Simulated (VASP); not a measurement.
Write the native input for VASP 6.6.1 that does the following.

| Quantity | Value |
| --- | --- |
| Task | single point |
| Functional | PBE |
| Dispersion | D3(BJ) |
| Potentials or basis | VASP PAW PBE potentials, release 64 (S, C_h) |
| Cutoff | 1000 eV |
| k mesh | 1 × 1 × 1 |
| Occupations | fermi-dirac, width 0.05 eV |
| Spin | no spin polarisation |
| Dipole correction | no |
| Further INCAR settings | LREAL = Auto; ALGO = Normal; EDIFF = 1e-06; NBANDS = 82 |

The structure of CS2 lies in POSCAR:

```
CS2
1.0
    9.5828400000      0.0000000000      0.0000000000
    0.0000000000      9.5828400000      0.0000000000
    0.0000000000      0.0000000000      9.5828400000
S C
16 8
Direct
    0.0545245460      0.9537151826      0.9010689942
    0.2228879956      0.7403441986      0.7258077981
    0.4229748175      0.4797951338      0.4271802514
    0.5062486695      0.5064365053      0.1070350752
    0.8745841525      0.9752954239      0.5392868920
    0.6051337599      0.7888475650      0.5615245585
    0.7245346891      0.4928079776      0.7596391049
    0.7389980423      0.2296918241      0.9596528795
    0.9194977689      0.5864754081      0.0291980248
    1.1753300692      0.4051721619      0.1143293637
    0.3294952227      0.8668724512      0.1786213690
    0.6464889323      0.9317801403      0.1213105927
    0.7562267553      0.3134561362      0.3296934938
    0.9414015052      0.5589365992      0.4292777506
    0.1411898769      0.3321666646      0.7363370358
    0.4373755588      0.1966640370      0.6991038147
    0.1367861719      0.8482975819      0.8099790876
    0.4753079463      0.4936428032      0.2700765118
    0.7411477182      0.8812314512      0.5543241878
    0.7347091259      0.3583071407      0.8571154272
    1.0527046262      0.4953959369      0.0630293316
    0.4876320590      0.8976149033      0.1435169532
    0.8437999591      0.4423219004      0.3764645971
    0.2891418410      0.2623021985      0.7175325895
```

These files were run (other wordings do the same):

INCAR

```
SYSTEM = CS2
PREC     = Accurate       ! precision mode
ENCUT    = 1000           ! plane-wave cutoff, eV
EDIFF    = 1E-6           ! SCF threshold, eV
ISMEAR   = -1             ! smearing method
SIGMA    = 0.05           ! smearing width, eV
LREAL    = Auto         
LASPH    = .TRUE.         ! aspherical terms in the spheres
NELM     = 120            ! most SCF steps
ALGO     = Normal         ! electronic algorithm
ISIF     = 2              ! what is computed and relaxed
LWAVE    = .FALSE.        ! write WAVECAR
LCHARG   = .TRUE.         ! write CHGCAR
GGA      = PE             ! functional
IVDW     = 12             ! dispersion correction
LELF     = .TRUE.         ! ELF
LVHAR    = .TRUE.       
NBANDS   = 82             ! bands
GGA_COMPAT= .FALSE.
```

KPOINTS

```
regular mesh
0
G
  1 1 1
  0 0 0
```

Potentials or basis: VASP PAW PBE potentials, release 64 (S, C_h).

Run with:

```bash
$ cat potpaw_PBE.64/S/POTCAR potpaw_PBE.64/C_h/POTCAR > POTCAR
$ mpirun -np 1 vasp_gam > vasp.out
```

It gave:

- Pressure: -1.2 GPa
- Largest force: 1.818 eV/Å
- Dispersion energy per atom: -0.109 eV

Caveat: the k points lie up to 0.66 Å⁻¹ apart; the atoms stand as in a frame of molecular dynamics.

Run time: 6.1 min on 1 thread of Intel(R) Xeon(R) Platinum 8259CL CPU @ 2.50GHz (Skylake/Cascade Lake), on a shared host, peak memory 1.6 GiB.
